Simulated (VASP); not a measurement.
# KNaHCl (P3m1) in VASP: a series of runs, part 2 of 2

VASP 6.6.1. The steps go on from the part before.

## 4. Single point, PBE

This run uses another cell than the first one, of 23.30 Å³/atom.

INCAR

```
PREC = Accurate
ENCUT = 500
EDIFF = 1E-6
ISMEAR = 0
SIGMA = 0.15
LREAL = F
LASPH = T
NELM = 120
ALGO = Normal
ISIF = 2
LWAVE = F
LCHARG = T
GGA = PE
LELF = T
LVHAR = T
NBANDS = 20
GGA_COMPAT = F
```

KPOINTS

```
Automatic mesh
0
Gamma
  4 4 3
```

POSCAR

```
KNaHCl
1.0
    3.9191453193      0.0000000000      0.0000000000
   -1.9595726597      3.3940794076      0.0000000000
    0.0000000000      0.0000000000      7.0058099127
K Na H Cl
1 1 1 1
Direct
    0.3333333333      0.6666666667     -0.1073700972
    0.6666666667      0.3333333333      0.3462873799
    0.0000000000      0.0000000000      1.1268337038
    0.0000000000      0.0000000000      0.5905490336
```

Potentials or basis: VASP PAW PBE potentials, release 64 (K_sv, Na_pv, H, Cl).

Started as:

```bash
$ cat potpaw_PBE.64/K_sv/POTCAR potpaw_PBE.64/Na_pv/POTCAR potpaw_PBE.64/H/POTCAR potpaw_PBE.64/Cl/POTCAR > POTCAR
$ mpirun -np 1 vasp_std > vasp.out
```

OUTCAR:

```text
PREC = Accurate
   ENCUT = 500
   EDIFF = 1E-6
   ISMEAR = 0
   LREAL = F
   LASPH = T
   NELM = 120
   ISIF = 2
   GGA = PE

 ion  position               nearest neighbor table
   1  0.333  0.667  0.893-   4 3.10   4 3.10   4 3.10
   2  0.667  0.333  0.346-
   3  0.000  0.000  0.127-
   4  0.000  0.000  0.591-   1 3.10   1 3.10   1 3.10

  LATTYP: Found a hexagonal cell.
 ALAT       =     3.9191453193
 C/A-ratio  =     1.7875861551
[... 385 lines left out ...]

  FORCE on cell =-STRESS in cart. coord.  units (eV):
  Direction    XX          YY          ZZ          XY          YZ          ZX
  --------------------------------------------------------------------------------------
  -------------------------------------------------------------------------------------
  Total        0.1625736      0.1625736      0.0587819     -0.0000000      0.0000000      0.0000000
  in kB        2.7950453      2.7950453      1.0106081     -0.0000000      0.0000000      0.0000000
  external PRESSURE =       2.2002329 kB  Pullay stress =       0.0000000 kB

 VOLUME and BASIS-vectors are now :
 -----------------------------------------------------------------------------
  energy-cutoff  :      500.00
  volume of cell :       93.19
      direct lattice vectors                 reciprocal lattice vectors
     3.919145319  0.000000000  0.000000000     0.255157673  0.147315351  0.000000000
    -1.959572660  3.394079408  0.000000000     0.000000000  0.294630702  0.000000000
     0.000000000  0.000000000  7.005809913     0.000000000  0.000000000  0.142738672

 POSITION                                       TOTAL-FORCE (eV/Angst)
 -----------------------------------------------------------------------------------
     -0.00000      2.26272      6.25360        -0.000000      0.000000     -0.030563
      1.95957      1.13136      2.42602         0.000000     -0.000000      0.017761
      0.00000      0.00000      0.88857         0.000000      0.000000      0.019590
      0.00000      0.00000      4.13727         0.000000     -0.000000     -0.006789
 -----------------------------------------------------------------------------------
    total drift:                                0.000000     -0.000000     -0.000069

  FREE ENERGIE OF THE ION-ELECTRON SYSTEM (eV)
  ---------------------------------------------------
  free  energy   TOTEN  =       -11.3779106365 eV

  energy  without entropy=      -11.3779106365  energy(sigma->0) =      -11.37791064
```

OSZICAR:

```text
N       E                     dE             d eps       ncg     rms          rms(c)
DAV:   1     0.192589076946E+03    0.19259E+03   -0.11473E+04   360   0.110E+03
DAV:   2     0.342450358011E+01   -0.18916E+03   -0.18249E+03   424   0.312E+02
DAV:   3    -0.116946191010E+02   -0.15119E+02   -0.15060E+02   556   0.826E+01
DAV:   4    -0.122348468947E+02   -0.54023E+00   -0.53933E+00   520   0.117E+01
DAV:   5    -0.122440488265E+02   -0.92019E-02   -0.92003E-02   508   0.135E+00    0.494E+00
DAV:   6    -0.114929825730E+02    0.75107E+00   -0.11041E+00   452   0.402E+00    0.334E+00
DAV:   7    -0.113559300517E+02    0.13705E+00   -0.63428E-01   436   0.275E+00    0.175E+00
DAV:   8    -0.113744876123E+02   -0.18558E-01   -0.49189E-02   416   0.123E+00    0.213E-01
DAV:   9    -0.113765198943E+02   -0.20323E-02   -0.60892E-03   492   0.417E-01    0.117E-01
DAV:  10    -0.113776908938E+02   -0.11710E-02   -0.13746E-03   400   0.176E-01    0.361E-02
DAV:  11    -0.113778939492E+02   -0.20306E-03   -0.26333E-04   424   0.777E-02    0.192E-02
DAV:  12    -0.113779048352E+02   -0.10886E-04   -0.17406E-05   500   0.195E-02    0.551E-03
DAV:  13    -0.113779104079E+02   -0.55727E-05   -0.74944E-06   376   0.121E-02    0.208E-03
DAV:  14    -0.113779106365E+02   -0.22852E-06   -0.54364E-07   384   0.406E-03
   1 F= -.11377911E+02 E0= -.11377911E+02  d E =-.171933E-11
```

stdout:

```text
POSCAR found type information on POSCAR K NaH Cl
 POSCAR found :  4 types and       4 ions
 scaLAPACK will be used
 LDA part: xc-table for (Slater+PW92), standard interpolation
 POSCAR, INCAR and KPOINTS ok, starting setup
 FFT: planning ... GRIDC
 FFT: planning ... GRID_SOFT
 FFT: planning ... GRID
 WAVECAR not read
 entering main loop
```

It took 32 s on 1 thread of Intel Xeon 8259CL, shared host; peak memory 0.22 GiB.

Results:

* Free energy: -11.3779 eV
* Pressure: 0.2 GPa
* Largest force: 0.031 eV/Å
* Band gap on the k mesh: 3.78 eV (least direct gap 3.88 eV)

Forces in eV/Å, atoms in the order of the input:
```
K    0.000  0.000 -0.031
Na   0.000  0.000  0.018
H    0.000  0.000  0.020
Cl   0.000  0.000 -0.007
```

Caveat: the k points lie up to 0.46 Å⁻¹ apart; an odd mesh through Γ misses points on the zone boundary, where band edges can lie.

## 5. The runs side by side

```csv
cell,gap on the mesh (eV),pressure (GPa),largest force (eV/Å)
"a = 3.903, b = 3.903, c = 7.142 Å, angles 90.0, 90.0, 120.0°, 4 atoms, atomic positions A",3.58,0.2,0.08
"a = 3.969, b = 3.969, c = 6.921 Å, angles 90.0, 90.0, 120.0°, 4 atoms, atomic positions B",3.80,0.0,0.05
"a = 3.919, b = 3.919, c = 7.006 Å, angles 90.0, 90.0, 120.0°, 4 atoms, atomic positions C",3.78,0.2,0.03
```

Alike in all rows: task single point; level PBE; potentials or basis VASP PAW PBE potentials, release 64 (K_sv, Na_pv, H, Cl); no spin polarisation; k mesh 4 × 4 × 3; cutoff (eV) 500; smearing gaussian 0.15 eV.

Caveats: all runs use coarse meshes; an odd mesh through Γ misses points on the zone boundary, where band edges can lie.

Absolute energies hang on the potentials; compare differences alone.
